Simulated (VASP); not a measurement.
Wanted: the native input for a VASP 6.6.1 run.

* Task: single point
* Functional: LDA
* Potentials or basis: VASP PAW PBE potentials, release 64 (Gd, O)
* Cutoff: 800 eV
* k mesh: 7 × 7 × 4
* Occupations: methfessel-paxton, width 0.05 eV
* Spin: collinear spin, antiferromagnetic start
* Starting moments: [7.0, -7.0, 0.0, 0.0, 0.0, 0.0] μB
* Hubbard terms: Gd f U = 5.0 eV
* Dipole correction: no
* Second try: not_converged
* Further INCAR settings: ALGO = All; EDIFF = 1e-06; NBANDS = 43

The structure of GdO2 lies in POSCAR:

```
GdO2
1.0
    3.3733800000      0.0000000000      0.0000000000
    0.0000000000      3.3733800000      0.0000000000
    0.0000000000      0.0000000000      6.4654440000
Gd O
2 4
Direct
    0.0000000000      0.5000000000      0.7321130000
    0.5000000000      0.0000000000      0.2678870000
    0.0000000000      0.0000000000      0.0000000000
    0.5000000000      0.5000000000      0.0000000000
    0.5000000000      0.0000000000      0.6354200000
    0.0000000000      0.5000000000      0.3645800000
```

These files were run (other wordings do the same):

INCAR

```
SYSTEM = GdO2
PREC = Accurate
ENCUT = 800
EDIFF = 1E-6
ISMEAR = 1
SIGMA = 0.05
LREAL = .False.
LASPH = .True.
NELM = 300
ALGO = All
ISIF = 2
LWAVE = .False.
LCHARG = .False.
ISPIN = 2
MAGMOM = 7 -7 0 0 0 0
LORBIT = 11
LMAXMIX = 6
LDAU = .True.
LDAUTYPE = 2
LDAUL = 3 -1
LDAUU = 5 0
LDAUJ = 0 0
LDAUPRINT = 1
GGA = CA
NBANDS = 43
GGA_COMPAT = .False.
ISEARCH = 1
KPAR = 4
```

KPOINTS

```
Automatic mesh
0
Gamma
  7 7 4
  0 0 0
```

Potentials or basis: VASP PAW PBE potentials, release 64 (Gd, O).

Launch:

```console
$ cat potpaw_PBE.64/Gd/POTCAR potpaw_PBE.64/O/POTCAR > POTCAR
$ mpirun -np 4 vasp_std > vasp.out
```

It gave:

- Pressure: -10.3 GPa
- Largest force: 0.097 eV/Å
- Band gap on the k mesh: zero (filled and empty bands overlap)
- Net moment: 0.00 μB per cell
- Site moments: Gd +6.85, -6.85; O +0.00, -0.02, +0.02 (each value once) μB
- Valence electrons inside the program's atomic spheres: Gd 15.13; O 4.83, 4.95 (each value once)

Caveat: the cell stands under tension; the PAW data sets were made with another functional, which shifts forces and pressure a little; spin-orbit coupling is left out, which moves the levels of the heavy elements.

Run time: 5.9 min on 4 MPI ranks on Intel(R) Xeon(R) Platinum 8259CL CPU @ 2.50GHz (Skylake/Cascade Lake) (shared host), peak memory 0.69 GiB a rank.
